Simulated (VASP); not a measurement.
# ZnSe in VASP: further runs, part 2 of 2

VASP 6.6.1. Earlier steps stand in the parts before.

## (3) Single point, PBEsol (atoms moved at random and the cell strained at random)

Contents of INCAR:

```
PREC = Accurate
ENCUT = 520
EDIFF = 1E-7
ISMEAR = 0
SIGMA = 0.02
LREAL = F
LASPH = T
NELM = 80
ALGO = Normal
ISIF = 2
LWAVE = F
LCHARG = F
GGA = PS
NBANDS = 16
```

Contents of KPOINTS:

```
Automatic mesh
0
Gamma
  8 8 8
```

Contents of POSCAR:

```
ZnSe
1.0
    0.0053558820      2.8894558320      2.8694208660
    2.8933948140      0.0038539680      2.8709227800
    2.9020945800      2.8996575120     -0.0048457980
Zn Se
1 1
Direct
    0.0051026890      0.0106923566      0.0016726657
    0.7448973110      0.7393076434      0.7483273343
```

Potentials or basis: VASP PAW PBE potentials, release 64 (Zn, Se).

Run with:

```sh
$ cat potpaw_PBE.64/Zn/POTCAR potpaw_PBE.64/Se/POTCAR > POTCAR
$ mpirun -np 1 vasp_std > vasp.out
```

OUTCAR:

```text
PREC = Accurate
   ENCUT = 520
   EDIFF = 1E-7
   ISMEAR = 0
   LREAL = F
   LASPH = T
   NELM = 80
   ISIF = 2
   GGA = PS

 ion  position               nearest neighbor table
   1  0.005  0.011  0.002-   2 2.43   2 2.46   2 2.50   2 2.62
   2  0.745  0.739  0.748-   1 2.43   1 2.46   1 2.50   1 2.62

  LATTYP: Found a triclinic cell.
 ALAT       =     7.0516340213
 B/A-ratio  =     0.5774787685
 C/A-ratio  =     0.8211077773
 COS(alpha) =     0.0026307653
 COS(beta)  =     0.4115996492
[... 195 lines left out ...]
      5      -5.0359      2.00000
      6      -5.0337      2.00000
[... 433 lines left out ...]
      3      -5.2576      2.00000
      4      -5.1777      2.00000
      5      -5.0258      2.00000
      6      -5.0072      2.00000
[... 8 lines left out ...]
     15      13.7402      0.00000
     16      14.7696      0.00000

 [... further k-points ...]
[... 5 lines left out ...]
  --------------------------------------------------------------------------------------
  -------------------------------------------------------------------------------------
  Total       -1.0925726     -1.0652568     -1.0299310     -0.3454491     -0.1702871     -0.0195847
  in kB      -36.3838243    -35.4741805    -34.2977940    -11.5038194     -5.6707417     -0.6521901
  external PRESSURE =     -35.3852663 kB  Pullay stress =       0.0000000 kB

 VOLUME and BASIS-vectors are now :
 -----------------------------------------------------------------------------
  energy-cutoff  :      520.00
  volume of cell :       48.11
      direct lattice vectors                 reciprocal lattice vectors
     0.005355882  2.889455832  2.869420866    -0.173028104  0.173464560  0.174149613
     2.893394814  0.003853968  2.870922780     0.173228220 -0.173083084  0.173968253
     2.902094580  2.899657512 -0.004845798     0.172189110  0.172244091 -0.173768137

 POSITION                                       TOTAL-FORCE (eV/Angst)
 -----------------------------------------------------------------------------------
      0.03582      0.01964      0.04533        -0.264703     -0.072220     -0.388221
      4.31482      4.32509      4.25629         0.264703      0.072220      0.388221
 -----------------------------------------------------------------------------------
    total drift:                                0.000655     -0.000870      0.000007

  FREE ENERGIE OF THE ION-ELECTRON SYSTEM (eV)
  ---------------------------------------------------
  free  energy   TOTEN  =        -6.7009011502 eV

  energy  without entropy=       -6.7009011502  energy(sigma->0) =       -6.70090115
```

OSZICAR:

```text
N       E                     dE             d eps       ncg     rms          rms(c)
DAV:   1     0.856059961738E+02    0.85606E+02   -0.86977E+03  8320   0.126E+03
DAV:   2    -0.147136803807E+01   -0.87077E+02   -0.81614E+02  9352   0.248E+02
DAV:   3    -0.696639698824E+01   -0.54950E+01   -0.54734E+01 10112   0.611E+01
DAV:   4    -0.701150267499E+01   -0.45106E-01   -0.45101E-01 10288   0.594E+00
DAV:   5    -0.701171836206E+01   -0.21569E-03   -0.21569E-03 10456   0.370E-01    0.427E+00
DAV:   6    -0.672238869871E+01    0.28933E+00   -0.63866E-01 11624   0.262E+01    0.335E+00
DAV:   7    -0.670361867165E+01    0.18770E-01   -0.15320E-01 10008   0.363E+00    0.147E+00
DAV:   8    -0.670102968112E+01    0.25890E-02   -0.37359E-03 10528   0.639E-01    0.404E-01
DAV:   9    -0.670084723441E+01    0.18245E-03   -0.86204E-04  9912   0.269E-01    0.646E-02
DAV:  10    -0.670090803811E+01   -0.60804E-04   -0.17452E-04 10592   0.142E-01    0.180E-02
DAV:  11    -0.670090049550E+01    0.75426E-05   -0.29162E-05 11392   0.722E-02    0.335E-03
DAV:  12    -0.670090103516E+01   -0.53967E-06   -0.45109E-06 10600   0.136E-02    0.193E-03
DAV:  13    -0.670090114333E+01   -0.10817E-06   -0.23435E-07 10512   0.455E-03    0.657E-04
DAV:  14    -0.670090115024E+01   -0.69101E-08   -0.20590E-08  8072   0.101E-03
   1 F= -.67009012E+01 E0= -.67009012E+01  d E =-.286107E-35
```

Wall time 4.1 min (1 thread of Intel Xeon 8259CL, shared host); peak memory 0.34 GiB.

What came out:

```yaml
Free_energy: -6.7009 eV
Pressure: -3.5 GPa
Largest_force: 0.475 eV/Å
Band_gap_on_the_k_mesh: 0.84 eV
```

Forces in eV/Å, atoms in the order of the input:
```
Zn  -0.265 -0.072 -0.388
Se   0.265  0.072  0.388
```

Levels at points of the mesh, in eV from the valence-band top:
```csv
k point,band 7,band 8,band 9,band 10,band 11,band 12
"(0.00, 0.00, 0.00)",-0.25,-0.16,0.00,0.84,5.56,5.63
"(0.50, 0.00, 0.00)",-5.13,-1.11,-0.76,2.28,5.87,6.58
"(0.00, 0.50, 0.00)",-5.21,-1.09,-0.79,2.35,5.96,6.56
"(0.50, 0.50, 0.00)",-4.64,-2.21,-2.11,2.75,3.25,10.11
"(0.00, 0.00, 0.50)",-5.08,-1.12,-0.69,2.27,5.91,6.54
"(0.50, 0.00, 0.50)",-4.70,-2.17,-2.06,2.82,3.27,10.05
"(0.00, 0.50, 0.50)",-4.69,-2.18,-2.04,2.79,3.31,10.04
"(0.50, 0.50, 0.50)",-4.78,-0.98,-0.82,2.03,5.96,6.17
```

Caveat: the cell differs from its parent crystal (atoms moved at random and the cell strained at random); the cell stands under tension; the PAW data sets were made with another functional, which shifts forces and pressure a little.
